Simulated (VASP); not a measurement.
Wanted: the native input for a VASP 6.6.1 run.

- Task: single point
- Functional: PBE
- Potentials or basis: VASP PAW PBE potentials, release 64 (Hg)
- Cutoff: 500 eV
- k mesh: 8 × 8 × 4
- Occupations: gaussian, width 0.05 eV
- Spin: no spin polarisation
- Dipole correction: no
- Further INCAR settings: ALGO = Normal; EDIFF = 1e-06; NBANDS = 19

The structure of Hg lies in POSCAR:

```
Hg
1.0
    3.4828076325      0.0000000000      0.0000000000
   -1.7414038163      3.0161998862      0.0000000000
    0.0000000000      0.0000000000      5.7585044934
Hg
2
Direct
    0.3333333333      0.6666666667      0.7500000000
    0.6666666667      0.3333333333      0.2500000000
```

The input as run:

INCAR

```
SYSTEM = Hg
PREC = Accurate ; ENCUT = 500
EDIFF = 1E-6 ; ISMEAR = 0
SIGMA = 0.05 ; LREAL = .FALSE.
LASPH = .TRUE. ; NELM = 120
ALGO = Normal ; ISIF = 2
LWAVE = .FALSE. ; LCHARG = .FALSE.
GGA = PE ; NBANDS = 19
GGA_COMPAT = .FALSE.
```

KPOINTS

```
Automatic mesh
0
G
  8 8 4
  0 0 0
```

Potentials or basis: VASP PAW PBE potentials, release 64 (Hg).

Command:

```sh
$ cat potpaw_PBE.64/Hg/POTCAR > POTCAR
$ mpirun -np 1 vasp_std > vasp.out
```

Results of the run:

```yaml
Pressure: 0.4 GPa
Band_gap_on_the_k_mesh: zero (bands 12 and 13 overlap by 0.10 eV)
```

Caveat: spin-orbit coupling is left out, which moves the levels of the heavy elements.

Run time: 24 s on 1 thread of Intel(R) Xeon(R) Platinum 8375C CPU @ 2.90GHz (Ice Lake) (shared host), peak memory 0.18 GiB.
